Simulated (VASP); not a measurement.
# MgCd3 (P-6m2) in VASP: single point with LDA

Aim: the single point of MgCd3 with LDA.

Everything below comes from runs of VASP 6.6.1. Logs are shortened: lines on timing, memory, paths and dates and some standing lists are left out, and cuts for length are marked.

### 1 The cell of the first run

Symmetry: P-6m2, No. 187, hexagonal system. Conventional cell: a = 3.135 Å, b = 3.135 Å, c = 10.038 Å, α = 90.00°, β = 90.00°, γ = 120.00°. Within 4.0 Å of Mg (site symmetry -6m2) lie 6 Cd at 3.08 Å and 6 Mg at 3.13 Å. Within 4.1 Å of Cd (site symmetry -6m2) lie 12 Cd at 3.11 to 3.13 Å. Cd (site symmetry 3m) has 3 Mg at 3.08 Å and 9 Cd at 3.11 to 3.13 Å within 4.0 Å.

### 2 Single point, LDA

INCAR

```
PREC     = Accurate       # precision mode
ENCUT    = 600            # plane-wave cutoff, eV
EDIFF    = 1E-6           # SCF threshold, eV
ISMEAR   = 0              # smearing method
SIGMA    = 0.02           # smearing width, eV
LREAL    = F              # projectors in reciprocal space
LASPH    = T              # aspherical terms in the spheres
NELM     = 120            # most SCF steps
ALGO     = Normal         # electronic algorithm
ISIF     = 2              # what is computed and relaxed
LWAVE    = F              # write WAVECAR
LCHARG   = F              # write CHGCAR
NBANDS   = 27             # bands
GGA_COMPAT= F
```

KPOINTS

```
Automatic mesh
0
Gamma
  11 11 3
```

POSCAR

```
MgCd3
1.0
    3.1345800000      0.0000000000      0.0000000000
   -1.5672900000      2.7146300000      0.0000000000
    0.0000000000      0.0000000000     10.0384100000
Mg Cd
1 3
Direct
    0.0000000000      0.0000000000      0.5000000000
    0.0000000000      0.0000000000      0.0000000000
    0.6666666667      0.3333333333      0.7477900000
    0.6666666667      0.3333333333      0.2522100000
```

Potentials or basis: VASP PAW LDA potentials, release 64 (Mg, Cd).

Command:

```console
cat potpaw_LDA.64/Mg/POTCAR potpaw_LDA.64/Cd/POTCAR > POTCAR
mpirun -np 1 vasp_std > vasp.out
```

OUTCAR:

```text
PREC = Accurate
   ENCUT = 600
   EDIFF = 1E-6
   ISMEAR = 0
   LREAL = F
   LASPH = T
   NELM = 120
   ISIF = 2

 ion  position               nearest neighbor table
   1  0.000  0.000  0.500-   3 3.08   4 3.08   3 3.08   4 3.08   3 3.08   4 3.08
   2  0.000  0.000  0.000-   3 3.11   4 3.11   3 3.11   4 3.11   3 3.11   4 3.11
   3  0.667  0.333  0.748-   1 3.08   1 3.08   1 3.08   2 3.11   2 3.11   2 3.11
   4  0.667  0.333  0.252-   1 3.08   1 3.08   1 3.08   2 3.11   2 3.11   2 3.11

  LATTYP: Found a hexagonal cell.
 ALAT       =     3.1345800000
 C/A-ratio  =     3.2024736966

  Lattice vectors:

 A1 = (   3.1345800000,   0.0000000000,   0.0000000000)
 A2 = (  -1.5672900000,   2.7146300000,   0.0000000000)
 A3 = (   0.0000000000,   0.0000000000,  10.0384100000)

Analysis of symmetry for initial positions (statically):
=====================================================================
 Subroutine PRICEL returns:
 Original cell was already a primitive cell.

 Routine SETGRP: Setting up the symmetry group for a
 hexagonal supercell.

 Subroutine GETGRP returns: Found 12 space group operations
 (whereof 12 operations were pure point group operations)
 out of a pool of 24 trial point group operations.

The static configuration has the point symmetry D_3h.

Analysis of symmetry for dynamics (positions and initial velocities):
=====================================================================
 Subroutine PRICEL returns:
 Original cell was already a primitive cell.

 Routine SETGRP: Setting up the symmetry group for a
 hexagonal supercell.

 Subroutine GETGRP returns: Found 12 space group operations
 (whereof 12 operations were pure point group operations)
 out of a pool of 24 trial point group operations.

The dynamic configuration has the point symmetry D_3h.

 Subroutine INISYM returns: Found 12 space group operations
 (whereof 12 operations are pure point group operations),
 and found     1 'primitive' translations

----------------------------------------------------------------------------------------

                                     Primitive cell

  volume of cell :      85.4191

[... 87 lines left out ...]
   LNONCOLLINEAR =      F non collinear calculations
   LSORBIT =      F    spin-orbit coupling
   LASPH  =      T    aspherical Exc in radial PAW
   ENCUT  =  600.0 eV  44.10 Ry    6.64 a.u.   6.26  6.26 20.05*2*pi/ulx,y,z
   NELM   =    120;   NELMIN=  2; NELMDL= -5     # of ELM steps
   EDIFF  = 0.1E-05   stopping-criterion for ELM
   LREAL  =      F    real-space projection
   EDIFFG = 0.1E-04   stopping-criterion for IOM
   NSW    =      0    number of steps for IOM
   IBRION =     -1    ionic relax: 0-MD 1-quasi-New 2-CG
   NFREE  =      0    steps in history (QN), initial steepest desc. (CG)
   ISIF   =      2    stress and relaxation
   ISYM   =      2    0-nonsym 1-usesym 2-fastsym
   POTIM  = 0.5000    time-step for ionic-motion
   TEBEG  =    0.0;   TEEND  =   0.0 temperature during run
   PSTRESS=    0.0 pullay stress
   NELECT =      38.0000    total number of electrons
   NUPDOWN=      -1.0000    fix difference up-down
   EMIN   =  10.00;   EMAX   =-10.00  energy-range for DOS
   EFERMI =   0.00;   METHOD = LEGACY
   ISMEAR =     0;   SIGMA  =   0.02  broadening in eV -4-tet -1-fermi 0-gaus
   EFERMI_NEDOS =   21; number of points for ismear=-14 and -15
   IALGO  =     38    algorithm
   IMIX   =      4    mixing-type and parameters
     AMIX     =   0.40;   BMIX     =  1.00
     AMIX_MAG =   1.60;   BMIX_MAG =  1.00
  volume/ion in A,a.u.               =      21.35       144.11
  Fermi-wavevector in a.u.,A,eV,Ry     =   1.249734  2.361656 21.250069  1.561836
  Thomas-Fermi vector in A             =   2.383761
   LORBIT       =      0    0 simple, 1 ext, 2 COOP (PROOUT), +10 PAW based schemes
   GGA     = CA    functional components
   LHFCALC =     F    Hartree Fock is set to
   AEXX    =    0.0000 exact exchange contribution
   IVDW    =     0    specifies the selected vdW correction
   LEPSILON=     F    determine dielectric tensor
   LRPA    =     F    only Hartree local field effects (RPA)
 non-spin polarized calculation
 Gauss-broadening in eV      SIGMA  =   0.02
  energy-cutoff  :      600.00
  volume of cell :       85.42
 maximum number of plane-waves:      2890
 NGX is ok and might be reduce to    28

 number of electron      37.9999999 magnetization

 Free energy of the ion-electron system (eV)
  ---------------------------------------------------
  ext. energy  EPLUGINS =         0.00000000
  ---------------------------------------------------
  free energy    TOTEN  =        -6.54425566 eV

  energy without entropy =       -6.54413886  energy(sigma->0) =       -6.54419726

 E-fermi :   2.7785     XC(G=0): -10.8116

 val. band max:        2.7648280894   @ k =   0.4545   0.0000   0.0000
 cond. band min:       2.8708313664   @ k =   0.3636   0.1818   0.3333
 fundamental gap:      0.1060032771
 Fermi energy:         2.7785094963

 k-point     1 :       0.0000    0.0000    0.0000
  band No.  band energies     occupation
      1      -6.8017      2.00000
      2      -6.5842      2.00000
      3      -6.4096      2.00000
      4      -6.3256      2.00000
      5      -6.3256      2.00000
      6      -6.2880      2.00000
[... 709 lines left out ...]
     26      10.8170      0.00000
     27      12.1156      0.00000

 [... further k-points ...]

------------------------ aborting loop because EDIFF is reached ----------------------------------------

  FORCE on cell =-STRESS in cart. coord.  units (eV):
  Direction    XX          YY          ZZ          XY          YZ          ZX
  --------------------------------------------------------------------------------------
  -------------------------------------------------------------------------------------
  Total       -2.1755909     -2.1755974     -2.1979464     -0.0000000      0.0000000      0.0000000
  in kB      -40.8068322    -40.8069552    -41.2261478     -0.0000000      0.0000000      0.0000000
  external PRESSURE =     -40.9466451 kB  Pullay stress =       0.0000000 kB

 VOLUME and BASIS-vectors are now :
 -----------------------------------------------------------------------------
  energy-cutoff  :      600.00
  volume of cell :       85.42
      direct lattice vectors                 reciprocal lattice vectors
     3.134580000  0.000000000  0.000000000     0.319022006  0.184187164  0.000000000
    -1.567290000  2.714630000  0.000000000     0.000000000  0.368374327  0.000000000
     0.000000000  0.000000000 10.038410000     0.000000000  0.000000000  0.099617370

 POSITION                                       TOTAL-FORCE (eV/Angst)
 -----------------------------------------------------------------------------------
      0.00000      0.00000      5.01921        -0.000000     -0.000000      0.000000
      0.00000      0.00000      0.00000         0.000000     -0.000000      0.000000
      1.56729      0.90488      7.50662        -0.000000      0.000000      0.017577
      1.56729      0.90488      2.53179        -0.000000      0.000000     -0.017577
 -----------------------------------------------------------------------------------
    total drift:                               -0.000000      0.000012      0.000000

  FREE ENERGIE OF THE ION-ELECTRON SYSTEM (eV)
  ---------------------------------------------------
  free  energy   TOTEN  =        -6.5442556631 eV

  energy  without entropy=       -6.5441388556  energy(sigma->0) =       -6.54419726
```

OSZICAR:

```text
N       E                     dE             d eps       ncg     rms          rms(c)
DAV:   1     0.304668199092E+03    0.30467E+03   -0.21150E+04  1736   0.152E+03
DAV:   2     0.202473279421E+01   -0.30264E+03   -0.28996E+03  1758   0.378E+02
DAV:   3    -0.685472108539E+01   -0.88795E+01   -0.88461E+01  2034   0.726E+01
DAV:   4    -0.688159597920E+01   -0.26875E-01   -0.26864E-01  1946   0.361E+00
DAV:   5    -0.688169121976E+01   -0.95241E-04   -0.95240E-04  1909   0.210E-01    0.517E+00
DAV:   6    -0.657265363567E+01    0.30904E+00   -0.11466E+00  2044   0.904E+00    0.451E+00
DAV:   7    -0.655370621534E+01    0.18947E-01   -0.50853E-02  1897   0.205E+00    0.274E+00
DAV:   8    -0.654432882132E+01    0.93774E-02   -0.82144E-03  1913   0.880E-01    0.125E-01
DAV:   9    -0.654426605023E+01    0.62771E-04   -0.48396E-04  1959   0.304E-01    0.676E-02
DAV:  10    -0.654425990353E+01    0.61467E-05   -0.50387E-05  2010   0.610E-02    0.245E-02
DAV:  11    -0.654425573925E+01    0.41643E-05   -0.90430E-06  1948   0.431E-02    0.434E-03
DAV:  12    -0.654425566311E+01    0.76145E-07   -0.62485E-07  1037   0.130E-02
   1 F= -.65442557E+01 E0= -.65441973E+01  d E =-.116807E-03
```

Wall time 80 s (1 thread of Intel Xeon (Emerald Rapids), shared host); peak memory 0.24 GiB.

What came out:

```
Free energy            : -6.5443 eV
Pressure               : -4.1 GPa
Largest force          : 0.018 eV/Å
Band gap on the k mesh : zero (bands 19 and 20 overlap by 2.35 eV)
```

Forces on the atoms (eV/Å):
```
Mg   0.000  0.000  0.000
Cd   0.000  0.000  0.000
Cd   0.000  0.000  0.018
Cd   0.000  0.000 -0.018
```

Levels at points of the mesh, in eV from the Fermi level:
| k point | band 15 | band 16 | band 17 | band 18 | band 19 | band 20 | band 21 | band 22 | band 23 | band 24 |
| --- | --- | --- | --- | --- | --- | --- | --- | --- | --- | --- |
| (0.00, 0.00, 0.00) | -8.39 | -8.39 | -7.06 | -6.47 | -2.15 | -1.07 | 5.88 | 6.81 | 11.49 | 11.49 |

Caveat: the cell stands under tension.

The gap in the log of VASP goes by the Fermi energy; the results here count the filled bands.